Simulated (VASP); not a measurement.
# Be2CdTe3 (R3m) in VASP: single point with PBE

Aim: the single point of Be2CdTe3 with PBE.

Program: VASP 6.6.1. These are calculated values, not measurements. Logs are shortened: lines on timing, memory, paths and dates and some standing lists are left out, and cuts for length are marked.

## (1) The cell of the first run

Symmetry: R3m, No. 160, trigonal system. Conventional cell: a = 7.150 Å, b = 7.150 Å, c = 10.162 Å, α = 90.00°, β = 90.00°, γ = 120.00°. Within 3.5 Å of Be (site symmetry 3m) lie 1 Be at 2.62 Å and 6 Te at 2.67 Å. Within 3.1 Å of Be (site symmetry 3m) lie 3 Te at 2.37 Å and 1 Cd at 2.49 Å and 1 Be at 2.62 Å. Cd (site symmetry 3m) has 1 Be at 2.49 Å within 3.3 Å. Te (site symmetry m) has 3 Be at 2.37 to 2.67 Å within 3.1 Å.

The cell was generated, and may not be a known phase.

## (2) Single point, PBE

INCAR reads:

```
PREC = Accurate
ENCUT = 600
EDIFF = 1E-6
ISMEAR = 0
SIGMA = 0.2
LREAL = F
LASPH = T
NELM = 120
ALGO = Normal
ISIF = 2
LWAVE = F
LCHARG = T
GGA = PE
LELF = T
LVHAR = T
NBANDS = 26
GGA_COMPAT = F
```

KPOINTS reads:

```
Automatic mesh
0
Gamma
  3 3 3
```

POSCAR reads:

```
Be2CdTe3
1.0
    3.5750515213      2.0640569597      3.3874141400
   -3.5750515213      2.0640569597      3.3874141400
    0.0000000000     -4.1281139148      3.3874141428
Be Cd Te
2 1 3
Direct
    0.9735854484      0.9735854484      0.9735854484
    0.7154167147      0.7154167147      0.7154167147
    0.4701636873      0.4701636873      0.4701636873
    0.9890961713      0.4700198569      0.9890961713
    0.9890961713      0.9890961713      0.4700198569
    0.4700198569      0.9890961713      0.9890961713
```

Potentials or basis: VASP PAW PBE potentials, release 64 (Be, Cd, Te).

On the command line:

```console
$ cat potpaw_PBE.64/Be/POTCAR potpaw_PBE.64/Cd/POTCAR potpaw_PBE.64/Te/POTCAR > POTCAR
$ mpirun -np 1 vasp_std > vasp.out
```

OUTCAR:

```text
PREC = Accurate
   ENCUT = 600
   EDIFF = 1E-6
   ISMEAR = 0
   LREAL = F
   LASPH = T
   NELM = 120
   ISIF = 2
   GGA = PE

 ion  position               nearest neighbor table
   1  0.974  0.974  0.974-   5 2.67   4 2.67   6 2.67   5 2.67   4 2.67   6 2.67
   2  0.715  0.715  0.715-   5 2.37   4 2.37   6 2.37   3 2.49
   3  0.470  0.470  0.470-   2 2.49   6 3.58   4 3.58   6 3.58   4 3.58   5 3.58   5 3.58
   4  0.989  0.470  0.989-   2 2.37   1 2.67   1 2.67   5 3.44   6 3.44   3 3.58   3 3.58
   5  0.989  0.989  0.470-   2 2.37   1 2.67   1 2.67   4 3.44   6 3.44   3 3.58   3 3.58
   6  0.470  0.989  0.989-   2 2.37   1 2.67   1 2.67   5 3.44   4 3.44   3 3.58   3 3.58

  LATTYP: Found a trigonal (rhomboedric) cell.
 ALAT       =     5.3400280026
 COS(alpha) =     0.1035882580

  Lattice vectors:

 A1 = (   3.5750515213,   2.0640569597,   3.3874141400)
 A2 = (  -3.5750515213,   2.0640569597,   3.3874141400)
 A3 = (   0.0000000000,  -4.1281139148,   3.3874141428)

Analysis of symmetry for initial positions (statically):
=====================================================================
 Subroutine PRICEL returns:
 Original cell was already a primitive cell.

 Routine SETGRP: Setting up the symmetry group for a
 trigonal (rhombohedral) supercell.

 Subroutine GETGRP returns: Found  6 space group operations
 (whereof  6 operations were pure point group operations)
 out of a pool of 12 trial point group operations.

The static configuration has the point symmetry C_3v.

Analysis of symmetry for dynamics (positions and initial velocities):
=====================================================================
 Subroutine PRICEL returns:
 Original cell was already a primitive cell.

 Routine SETGRP: Setting up the symmetry group for a
 trigonal (rhombohedral) supercell.

 Subroutine GETGRP returns: Found  6 space group operations
 (whereof  6 operations were pure point group operations)
 out of a pool of 12 trial point group operations.

The dynamic configuration has the point symmetry C_3v.

 Subroutine INISYM returns: Found  6 space group operations
 (whereof  6 operations are pure point group operations),
 and found     1 'primitive' translations

----------------------------------------------------------------------------------------

                                     Primitive cell

  volume of cell :     149.9766

  direct lattice vectors                    reciprocal lattice vectors
     3.575051521  2.064056960  3.387414140     0.139858124  0.080747126  0.098403478
    -3.575051521  2.064056960  3.387414140    -0.139858124  0.080747126  0.098403478
     0.000000000 -4.128113915  3.387414143     0.000000000 -0.161494251  0.098403478

  length of vectors
     5.340028003  5.340028003  5.340028003     0.189112765  0.189112765  0.189112765

  position of ions in fractional coordinates (direct lattice)
     0.973585448  0.973585448  0.973585448
     0.715416715  0.715416715  0.715416715
     0.470163687  0.470163687  0.470163687
     0.989096171  0.470019857  0.989096171
     0.989096171  0.989096171  0.470019857
     0.470019857  0.989096171  0.989096171

  ion indices of the primitive-cell ions
   primitive index   ion index
                 1           1
                 2           2
                 3           3
                 4           4
                 5           5
                 6           6

----------------------------------------------------------------------------------------

 KPOINTS: Automatic mesh

Automatic generation of k-mesh.
 Grid dimensions read from file:
 generate k-points for:    3    3    3

 Generating k-lattice:

  Cartesian coordinates                     Fractional coordinates (reciprocal lattice)
     0.046619375  0.026915709  0.032801159     0.333333333  0.000000000  0.000000000
    -0.046619375  0.026915709  0.032801159     0.000000000  0.333333333  0.000000000
     0.000000000 -0.053831417  0.032801159    -0.000000000 -0.000000000  0.333333333

  Length of vectors
     0.063037588  0.063037588  0.063037588

  Shift w.r.t. Gamma in fractional coordinates (k-lattice)
     0.000000000  0.000000000  0.000000000

 Subroutine IBZKPT returns following result:
 ===========================================

 Found      6 irreducible k-points:

 Following reciprocal coordinates:
            Coordinates               Weight
  0.000000  0.000000  0.000000      1.000000
  0.333333  0.000000  0.000000      6.000000
  0.333333  0.333333  0.000000      6.000000
 -0.333333  0.333333  0.000000      6.000000
  0.333333  0.333333  0.333333      2.000000
 -0.333333  0.333333  0.333333      6.000000
   k-points           NKPTS =      6   k-points in BZ     NKDIM =      6   number of bands    NBANDS=     26
   number of dos      NEDOS =    301   number of ions     NIONS =      6
   total plane-waves  NPLWV = 110592
   dimension x,y,z NGX =    48 NGY =   48 NGZ =   48
   dimension x,y,z NGXF=    96 NGYF=   96 NGZF=   96
   ions per type =               2   1   3
   NGX,Y,Z   is equivalent  to a cutoff of  14.94, 14.94, 14.94 a.u.
   NGXF,Y,Z  is equivalent  to a cutoff of  29.89, 29.89, 29.89 a.u.
 SYSTEM =  unknown system
   PREC   = accura    normal or accurate (medium, high low for compatibility)
   ISTART =      0    job   : 0-new  1-cont  2-samecut
   ICHARG =      2    charge: 1-file 2-atom 10-const
   ISPIN  =      1    spin polarized calculation?
   LNONCOLLINEAR =      F non collinear calculations
   LSORBIT =      F    spin-orbit coupling
   LASPH  =      T    aspherical Exc in radial PAW
   ENCUT  =  600.0 eV  44.10 Ry    6.64 a.u.  10.67 10.67 10.67*2*pi/ulx,y,z
   NELM   =    120;   NELMIN=  2; NELMDL= -5     # of ELM steps
   EDIFF  = 0.1E-05   stopping-criterion for ELM
   LREAL  =      F    real-space projection
   EDIFFG = 0.1E-04   stopping-criterion for IOM
   NSW    =      0    number of steps for IOM
   IBRION =     -1    ionic relax: 0-MD 1-quasi-New 2-CG
   NFREE  =      0    steps in history (QN), initial steepest desc. (CG)
   ISIF   =      2    stress and relaxation
   ISYM   =      2    0-nonsym 1-usesym 2-fastsym
   POTIM  = 0.5000    time-step for ionic-motion
   TEBEG  =    0.0;   TEEND  =   0.0 temperature during run
   PSTRESS=    0.0 pullay stress
   NELECT =      34.0000    total number of electrons
   NUPDOWN=      -1.0000    fix difference up-down
   EMIN   =  10.00;   EMAX   =-10.00  energy-range for DOS
   EFERMI =   0.00;   METHOD = LEGACY
   ISMEAR =     0;   SIGMA  =   0.20  broadening in eV -4-tet -1-fermi 0-gaus
   EFERMI_NEDOS =   21; number of points for ismear=-14 and -15
   IALGO  =     38    algorithm
   IMIX   =      4    mixing-type and parameters
     AMIX     =   0.40;   BMIX     =  1.00
     AMIX_MAG =   1.60;   BMIX_MAG =  1.00
  volume/ion in A,a.u.               =      25.00       168.68
  Fermi-wavevector in a.u.,A,eV,Ry     =   0.998221  1.886364 13.557455  0.996445
  Thomas-Fermi vector in A             =   2.130430
   LORBIT       =      0    0 simple, 1 ext, 2 COOP (PROOUT), +10 PAW based schemes
   GGA     = PE    functional components
   LHFCALC =     F    Hartree Fock is set to
   AEXX    =    0.0000 exact exchange contribution
   IVDW    =     0    specifies the selected vdW correction
   LEPSILON=     F    determine dielectric tensor
   LRPA    =     F    only Hartree local field effects (RPA)
 non-spin polarized calculation
 Gauss-broadening in eV      SIGMA  =   0.20
  energy-cutoff  :      600.00
  volume of cell :      149.98
 maximum number of plane-waves:      5016
 NGX is ok and might be reduce to    42

 number of electron      34.0000002 magnetization

 Free energy of the ion-electron system (eV)
  ---------------------------------------------------
  ext. energy  EPLUGINS =         0.00000000
  ---------------------------------------------------
  free energy    TOTEN  =       -16.42199147 eV

  energy without entropy =      -16.35933578  energy(sigma->0) =      -16.39066363

 E-fermi :   4.5266     XC(G=0):  -9.3141

 val. band max:        4.3114743281   @ k =   0.0000   0.0000   0.0000
 cond. band min:       4.5704465306   @ k =  -0.3333   0.3333   0.0000
 fundamental gap:      0.2589722025
 Fermi energy:         4.5266091319

 k-point     1 :       0.0000    0.0000    0.0000
  band No.  band energies     occupation
      1      -7.8864      2.00000
      2      -5.5511      2.00000
      3      -5.5511      2.00000
      4      -3.6012      2.00000
      5      -3.4540      2.00000
      6      -3.4540      2.00000
[... 18 lines left out ...]
     25       9.6453      0.00000
     26      10.7674      0.00000

 k-point     2 :       0.3333    0.0000    0.0000
  band No.  band energies     occupation
      1      -7.5259      2.00000
      2      -6.2516      2.00000
      3      -5.5072      2.00000
      4      -3.6151      2.00000
      5      -3.4724      2.00000
      6      -3.4533      2.00000
[... 18 lines left out ...]
     25      10.2255      0.00000
     26      10.4593      0.00000

 k-point     3 :       0.3333    0.3333    0.0000
  band No.  band energies     occupation
      1      -7.2847      2.00000
      2      -6.1005      2.00000
      3      -5.9988      2.00000
      4      -3.6057      2.00000
      5      -3.4728      2.00000
      6      -3.4543      2.00000
[... 18 lines left out ...]
     25      10.4523      0.00000
     26      11.1884      0.00000

 k-point     4 :      -0.3333    0.3333    0.0000
  band No.  band energies     occupation
      1      -7.0900      2.00000
      2      -6.5380      2.00000
      3      -5.8335      2.00000
      4      -3.6047      2.00000
      5      -3.4598      2.00000
      6      -3.4566      2.00000
[... 18 lines left out ...]
     25      10.2788      0.00000
     26      10.9443      0.00000

 k-point     5 :       0.3333    0.3333    0.3333
  band No.  band energies     occupation
      1      -7.2504      2.00000
      2      -5.9529      2.00000
      3      -5.9529      2.00000
      4      -3.5992      2.00000
      5      -3.4565      2.00000
      6      -3.4565      2.00000
[... 18 lines left out ...]
     25      10.4796      0.00000
     26      11.1625      0.00000

 k-point     6 :      -0.3333    0.3333    0.3333
  band No.  band energies     occupation
      1      -6.8970      2.00000
      2      -6.5045      2.00000
      3      -5.9596      2.00000
      4      -3.5829      2.00000
      5      -3.4559      2.00000
      6      -3.4434      2.00000
[... 18 lines left out ...]
     25       9.9545      0.00000
     26      10.5747      0.00000

------------------------ aborting loop because EDIFF is reached ----------------------------------------

  FORCE on cell =-STRESS in cart. coord.  units (eV):
  Direction    XX          YY          ZZ          XY          YZ          ZX
  --------------------------------------------------------------------------------------
  -------------------------------------------------------------------------------------
  Total       -0.1714646     -0.1714646      0.1515620      0.0000000      0.0000000      0.0000000
  in kB       -1.8317307     -1.8317307      1.6191138      0.0000000      0.0000000      0.0000000
  external PRESSURE =      -0.6814492 kB  Pullay stress =       0.0000000 kB

 VOLUME and BASIS-vectors are now :
 -----------------------------------------------------------------------------
  energy-cutoff  :      600.00
  volume of cell :      149.98
      direct lattice vectors                 reciprocal lattice vectors
     3.575051521  2.064056960  3.387414140     0.139858124  0.080747126  0.098403478
    -3.575051521  2.064056960  3.387414140    -0.139858124  0.080747126  0.098403478
     0.000000000 -4.128113915  3.387414143     0.000000000 -0.161494251  0.098403478

 POSITION                                       TOTAL-FORCE (eV/Angst)
 -----------------------------------------------------------------------------------
      0.00000      0.00000      9.89381         0.000000      0.000000      0.006742
      0.00000      0.00000      7.27024         0.000000     -0.000000     -0.018269
      0.00000      0.00000      4.77792         0.000000     -0.000000     -0.002547
      1.85572     -1.07140      8.29311         0.037698     -0.021765      0.004691
      0.00000      2.14281      8.29311         0.000000      0.043530      0.004691
     -1.85572     -1.07140      8.29311        -0.037698     -0.021765      0.004691
 -----------------------------------------------------------------------------------
    total drift:                                0.000000      0.000000     -0.000175

  FREE ENERGIE OF THE ION-ELECTRON SYSTEM (eV)
  ---------------------------------------------------
  free  energy   TOTEN  =       -16.4219914717 eV

  energy  without entropy=      -16.3593357848  energy(sigma->0) =      -16.39066363
```

It took 36 s on 1 thread of Intel Xeon 8481C, shared host; peak memory 0.32 GiB.

Results:

- Free energy: -16.4220 eV
- Pressure: -0.1 GPa
- Largest force: 0.044 eV/Å
- Band gap on the k mesh: zero (bands 17 and 18 overlap by 0.12 eV)

Forces on the atoms (eV/Å):
```
Be   0.000  0.000  0.007
Be   0.000  0.000 -0.018
Cd   0.000  0.000 -0.003
Te   0.038 -0.022  0.005
Te   0.000  0.044  0.005
Te  -0.038 -0.022  0.005
```

Caveat: the k points lie up to 0.40 Å⁻¹ apart; semilocal functionals underestimate gaps, and a narrow one can read as zero; spin-orbit coupling is left out, which moves the levels of the heavy elements.

The gap in the log of VASP goes by the Fermi energy; the results here count the filled bands.